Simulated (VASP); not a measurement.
# HfSc2S4 (Fd-3m) in VASP: single point with PBEsol

Aim: the single point of HfSc2S4 with PBEsol.

Program: VASP 6.6.1. These are calculated values, not measurements. Logs are shortened: lines on timing, memory, paths and dates and some standing lists are left out, and cuts for length are marked.

**1. The cell of the first run**

The structure is cubic, space group Fd-3m (No. 227). The conventional cell has a = 10.583 Å, b = 10.583 Å, c = 10.583 Å, α = 90.00°, β = 90.00°, γ = 90.00°. Within 3.2 Å of S (site symmetry 3m) lie 1 Hf at 2.40 Å and 3 Sc at 2.58 Å. Within 3.2 Å of Hf (site symmetry -43m) lie 4 S at 2.40 Å. Sc (site symmetry -3m) has 6 S at 2.58 Å within 3.4 Å.

**2. Single point, PBEsol**

Contents of INCAR:

```
  PREC = Accurate
  ENCUT = 520
  EDIFF = 1E-6
  ISMEAR = -1
  SIGMA = 0.1
  LREAL = False
  LASPH = True
  NELM = 60
  ALGO = Normal
  ISIF = 2
  LWAVE = False
  LCHARG = False
  GGA = PS
  NBANDS = 69
```

Contents of KPOINTS:

```
Automatic mesh
0
Gamma
  6 6 6
```

Contents of POSCAR:

```
HfSc2S4
1.0
    0.0000000000      5.2917405639      5.2917405639
    5.2917405639      0.0000000000      5.2917405639
    5.2917405639      5.2917405639      0.0000000000
S Hf Sc
8 2 4
Direct
    0.3810001619      0.3810001619      0.3810001619
    0.3930004856      0.8689998381      0.8689998381
    0.3810001619      0.3810001619      0.8569995144
    0.8689998381      0.3930004856      0.8689998381
    0.8569995144      0.3810001619      0.3810001619
    0.8689998381      0.8689998381      0.8689998381
    0.3810001619      0.8569995144      0.3810001619
    0.8689998381      0.8689998381      0.3930004856
    0.0000000000      0.0000000000      0.0000000000
    0.2500000000      0.2500000000      0.2500000000
    0.6250000000      0.6250000000      0.6250000000
    0.1250000000      0.6250000000      0.6250000000
    0.6250000000      0.6250000000      0.1250000000
    0.6250000000      0.1250000000      0.6250000000
```

Potentials or basis: VASP PAW PBE potentials, release 64 (S, Hf_pv, Sc_sv).

Run with:

```console
$ cat potpaw_PBE.64/S/POTCAR potpaw_PBE.64/Hf_pv/POTCAR potpaw_PBE.64/Sc_sv/POTCAR > POTCAR
$ mpirun -np 1 vasp_std > vasp.out
```

OUTCAR:

```text
PREC = Accurate
   ENCUT = 520
   EDIFF = 1E-6
   ISMEAR = -1
   LREAL = False
   LASPH = True
   NELM = 60
   ISIF = 2
   GGA = PS

 ion  position               nearest neighbor table
   1  0.381  0.381  0.381-  10 2.40  12 2.58  13 2.58  14 2.58
   2  0.393  0.869  0.869-   9 2.40  11 2.58  13 2.58  14 2.58
   3  0.381  0.381  0.857-  10 2.40  11 2.58  12 2.58  14 2.58
   4  0.869  0.393  0.869-   9 2.40  11 2.58  12 2.58  13 2.58
   5  0.857  0.381  0.381-  10 2.40  11 2.58  13 2.58  14 2.58
   6  0.869  0.869  0.869-   9 2.40  12 2.58  13 2.58  14 2.58
   7  0.381  0.857  0.381-  10 2.40  11 2.58  12 2.58  13 2.58
   8  0.869  0.869  0.393-   9 2.40  11 2.58  12 2.58  14 2.58
   9  0.000  0.000  0.000-   2 2.40   4 2.40   8 2.40   6 2.40
  10  0.250  0.250  0.250-   3 2.40   5 2.40   7 2.40   1 2.40
  11  0.625  0.625  0.625-   2 2.58   3 2.58   4 2.58   5 2.58   7 2.58   8 2.58
  12  0.125  0.625  0.625-   1 2.58   6 2.58   4 2.58   3 2.58   7 2.58   8 2.58
  13  0.625  0.625  0.125-   1 2.58   6 2.58   4 2.58   5 2.58   2 2.58   7 2.58
  14  0.625  0.125  0.625-   1 2.58   6 2.58   3 2.58   5 2.58   2 2.58   8 2.58

  LATTYP: Found a face centered cubic cell.
 ALAT       =    10.5834811278

  Lattice vectors:

 A1 = (   0.0000000000,   5.2917405639,   5.2917405639)
 A2 = (   5.2917405639,   0.0000000000,   5.2917405639)
 A3 = (   5.2917405639,   5.2917405639,   0.0000000000)

Analysis of symmetry for initial positions (statically):
=====================================================================
 Subroutine PRICEL returns:
 Original cell was already a primitive cell.

 Routine SETGRP: Setting up the symmetry group for a
 face centered cubic supercell.

 Subroutine GETGRP returns: Found 48 space group operations
 (whereof 24 operations were pure point group operations)
 out of a pool of 48 trial point group operations.

The static configuration has the point symmetry T_d .
 The point group associated with its full space group is O_h .

Analysis of symmetry for dynamics (positions and initial velocities):
=====================================================================
 Subroutine PRICEL returns:
 Original cell was already a primitive cell.

 Routine SETGRP: Setting up the symmetry group for a
 face centered cubic supercell.

 Subroutine GETGRP returns: Found 48 space group operations
 (whereof 24 operations were pure point group operations)
 out of a pool of 48 trial point group operations.

The dynamic configuration has the point symmetry T_d .
 The point group associated with its full space group is O_h .

 Subroutine INISYM returns: Found 48 space group operations
 (whereof 24 operations are pure point group operations),
 and found     1 'primitive' translations

----------------------------------------------------------------------------------------

                                     Primitive cell

  volume of cell :     296.3641

  direct lattice vectors                    reciprocal lattice vectors
     0.000000000  5.291740564  5.291740564    -0.094486869  0.094486869  0.094486869
     5.291740564  0.000000000  5.291740564     0.094486869 -0.094486869  0.094486869
     5.291740564  5.291740564  0.000000000     0.094486869  0.094486869 -0.094486869

  length of vectors
     7.483651274  7.483651274  7.483651274     0.163656059  0.163656059  0.163656059

  position of ions in fractional coordinates (direct lattice)
     0.381000162  0.381000162  0.381000162
     0.393000486  0.868999838  0.868999838
     0.381000162  0.381000162  0.856999514
     0.868999838  0.393000486  0.868999838
     0.856999514  0.381000162  0.381000162
     0.868999838  0.868999838  0.868999838
     0.381000162  0.856999514  0.381000162
     0.868999838  0.868999838  0.393000486
     0.000000000  0.000000000  0.000000000
     0.250000000  0.250000000  0.250000000
     0.625000000  0.625000000  0.625000000
     0.125000000  0.625000000  0.625000000
     0.625000000  0.625000000  0.125000000
     0.625000000  0.125000000  0.625000000

  ion indices of the primitive-cell ions
   primitive index   ion index
                 1           1
                 2           2
                 3           3
                 4           4
                 5           5
                 6           6
                 7           7
                 8           8
                 9           9
                10          10
                11          11
                12          12
                13          13
                14          14

----------------------------------------------------------------------------------------

 KPOINTS: Automatic mesh

Automatic generation of k-mesh.
 Grid dimensions read from file:
 generate k-points for:    6    6    6

 Generating k-lattice:

  Cartesian coordinates                     Fractional coordinates (reciprocal lattice)
    -0.015747812  0.015747812  0.015747812     0.166666667  0.000000000  0.000000000
     0.015747812 -0.015747812  0.015747812     0.000000000  0.166666667  0.000000000
     0.015747812  0.015747812 -0.015747812     0.000000000  0.000000000  0.166666667

  Length of vectors
     0.027276010  0.027276010  0.027276010

  Shift w.r.t. Gamma in fractional coordinates (k-lattice)
     0.000000000  0.000000000  0.000000000

 Subroutine IBZKPT returns following result:
 ===========================================

 Found     16 irreducible k-points:

 Following reciprocal coordinates:
            Coordinates               Weight
  0.000000  0.000000  0.000000      1.000000
  0.166667  0.000000  0.000000      8.000000
  0.333333  0.000000  0.000000      8.000000
  0.500000  0.000000  0.000000      4.000000
  0.166667  0.166667  0.000000      6.000000
  0.333333  0.166667  0.000000     24.000000
[... 8 lines left out ...]
 -0.333333  0.333333  0.166667     24.000000
 -0.333333  0.500000  0.166667     12.000000
   k-points           NKPTS =     16   k-points in BZ     NKDIM =     16   number of bands    NBANDS=     69
   number of dos      NEDOS =    301   number of ions     NIONS =     14
   total plane-waves  NPLWV = 175616
   dimension x,y,z NGX =    56 NGY =   56 NGZ =   56
   dimension x,y,z NGXF=   112 NGYF=  112 NGZF=  112
   ions per type =               8   2   4
   NGX,Y,Z   is equivalent  to a cutoff of  12.44, 12.44, 12.44 a.u.
   NGXF,Y,Z  is equivalent  to a cutoff of  24.88, 24.88, 24.88 a.u.
 SYSTEM =  unknown system
   PREC   = accura    normal or accurate (medium, high low for compatibility)
   ISTART =      0    job   : 0-new  1-cont  2-samecut
   ICHARG =      2    charge: 1-file 2-atom 10-const
   ISPIN  =      1    spin polarized calculation?
   LNONCOLLINEAR =      F non collinear calculations
   LSORBIT =      F    spin-orbit coupling
   LASPH  =      T    aspherical Exc in radial PAW
   ENCUT  =  520.0 eV  38.22 Ry    6.18 a.u.  13.91 13.91 13.91*2*pi/ulx,y,z
   NELM   =     60;   NELMIN=  2; NELMDL= -5     # of ELM steps
   EDIFF  = 0.1E-05   stopping-criterion for ELM
   LREAL  =      F    real-space projection
   EDIFFG = 0.1E-04   stopping-criterion for IOM
   NSW    =      0    number of steps for IOM
   IBRION =     -1    ionic relax: 0-MD 1-quasi-New 2-CG
   NFREE  =      0    steps in history (QN), initial steepest desc. (CG)
   ISIF   =      2    stress and relaxation
   ISYM   =      2    0-nonsym 1-usesym 2-fastsym
   POTIM  = 0.5000    time-step for ionic-motion
   TEBEG  =    0.0;   TEEND  =   0.0 temperature during run
   PSTRESS=    0.0 pullay stress
   NELECT =     112.0000    total number of electrons
   NUPDOWN=      -1.0000    fix difference up-down
   EMIN   =  10.00;   EMAX   =-10.00  energy-range for DOS
   EFERMI =   0.00;   METHOD = LEGACY
   ISMEAR =    -1;   SIGMA  =   0.10  broadening in eV -4-tet -1-fermi 0-gaus
   EFERMI_NEDOS =   21; number of points for ismear=-14 and -15
   IALGO  =     38    algorithm
   IMIX   =      4    mixing-type and parameters
     AMIX     =   0.40;   BMIX     =  1.00
     AMIX_MAG =   1.60;   BMIX_MAG =  1.00
  volume/ion in A,a.u.               =      21.17       142.85
  Fermi-wavevector in a.u.,A,eV,Ry     =   1.183602  2.236683 19.060583  1.400913
  Thomas-Fermi vector in A             =   2.319833
   LORBIT       =      0    0 simple, 1 ext, 2 COOP (PROOUT), +10 PAW based schemes
   GGA     = PS    functional components
   LHFCALC =     F    Hartree Fock is set to
   AEXX    =    0.0000 exact exchange contribution
   IVDW    =     0    specifies the selected vdW correction
   LEPSILON=     F    determine dielectric tensor
   LRPA    =     F    only Hartree local field effects (RPA)
 non-spin polarized calculation
  energy-cutoff  :      520.00
  volume of cell :      296.36
 maximum number of plane-waves:      8026
   NGX = 27   NGY = 27   NGZ = 27

 number of electron     111.9999991 magnetization

 Free energy of the ion-electron system (eV)
  ---------------------------------------------------
  ext. energy  EPLUGINS =         0.00000000
  ---------------------------------------------------
  free energy    TOTEN  =      -105.13441857 eV

  energy without entropy =     -104.84515231  energy(sigma->0) =     -104.98978544

 E-fermi :   5.6351     XC(G=0): -10.0289

 val. band max:        5.6302199868   @ k =   0.3333   0.3333   0.0000
 cond. band min:       5.7177141417   @ k =   0.5000   0.0000   0.0000
 fundamental gap:      0.0874941550
 Fermi energy:         5.6350575492

 k-point     1 :       0.0000    0.0000    0.0000
  band No.  band energies     occupation
      1     -44.5036      2.00000
      2     -44.4951      2.00000
      3     -44.4951      2.00000
      4     -44.4951      2.00000
      5     -26.5916      2.00000
      6     -26.5916      2.00000
[... 60 lines left out ...]
     67       6.5969      0.00013
     68       7.5600      0.00000
[... 1063 lines left out ...]
     67       6.9766      0.00000
     68       6.9789      0.00000
 [bands above 68 left out]

------------------------ aborting loop because EDIFF is reached ----------------------------------------

  FORCE on cell =-STRESS in cart. coord.  units (eV):
  Direction    XX          YY          ZZ          XY          YZ          ZX
  --------------------------------------------------------------------------------------
  -------------------------------------------------------------------------------------
  Total        0.0672041      0.0672041      0.0672041     -0.0000000      0.0000000      0.0000000
  in kB        0.3633130      0.3633130      0.3633130     -0.0000000      0.0000000      0.0000000
  external PRESSURE =       0.3633130 kB  Pullay stress =       0.0000000 kB

 VOLUME and BASIS-vectors are now :
 -----------------------------------------------------------------------------
  energy-cutoff  :      520.00
  volume of cell :      296.36
      direct lattice vectors                 reciprocal lattice vectors
     0.000000000  5.291740564  5.291740564    -0.094486869  0.094486869  0.094486869
     5.291740564  0.000000000  5.291740564     0.094486869 -0.094486869  0.094486869
     5.291740564  5.291740564  0.000000000     0.094486869  0.094486869 -0.094486869

 POSITION                                       TOTAL-FORCE (eV/Angst)
 -----------------------------------------------------------------------------------
      4.03231      4.03231      4.03231        -0.032397     -0.032397     -0.032397
      9.19704      6.67818      6.67818         0.032397     -0.032397     -0.032397
      6.55117      6.55117      4.03231         0.032397      0.032397     -0.032397
      6.67818      9.19704      6.67818        -0.032397      0.032397     -0.032397
      4.03231      6.55117      6.55117        -0.032397      0.032397      0.032397
      9.19704      9.19704      9.19704         0.032397      0.032397      0.032397
      6.55117      4.03231      6.55117         0.032397     -0.032397      0.032397
      6.67818      6.67818      9.19704        -0.032397     -0.032397      0.032397
      0.00000      0.00000      0.00000        -0.000000     -0.000000     -0.000000
      2.64587      2.64587      2.64587        -0.000000     -0.000000     -0.000000
      6.61468      6.61468      6.61468        -0.000000     -0.000000     -0.000000
      6.61468      3.96881      3.96881        -0.000000     -0.000000     -0.000000
      3.96881      3.96881      6.61468        -0.000000     -0.000000     -0.000000
      3.96881      6.61468      3.96881        -0.000000     -0.000000     -0.000000
 -----------------------------------------------------------------------------------
    total drift:                                0.000000      0.000000      0.000000

  FREE ENERGIE OF THE ION-ELECTRON SYSTEM (eV)
  ---------------------------------------------------
  free  energy   TOTEN  =      -105.1344185684 eV

  energy  without entropy=     -104.8451523078  energy(sigma->0) =     -104.98978544
```

Wall time 9.9 min (1 thread of Intel Xeon 8481C, shared host); peak memory 0.6 GiB.

What came out:

```
Free energy            : -105.1344 eV
Pressure               : 0.0 GPa
Largest force          : 0.056 eV/Å
Band gap on the k mesh : zero (bands 56 and 57 overlap by 0.53 eV)
```

Forces in eV/Å, atoms in the order of the input:
```
S   -0.032 -0.032 -0.032
S    0.032 -0.032 -0.032
S    0.032  0.032 -0.032
S   -0.032  0.032 -0.032
S   -0.032  0.032  0.032
S    0.032  0.032  0.032
S    0.032 -0.032  0.032
S   -0.032 -0.032  0.032
Hf   0.000  0.000  0.000
Hf   0.000  0.000  0.000
Sc   0.000  0.000  0.000
Sc   0.000  0.000  0.000
Sc   0.000  0.000  0.000
Sc   0.000  0.000  0.000
```

Caveat: the PAW data sets were made with another functional, which shifts forces and pressure a little; spin-orbit coupling is left out, which moves the levels of the heavy elements.

The gap in the log of VASP goes by the Fermi energy; the results here count the filled bands.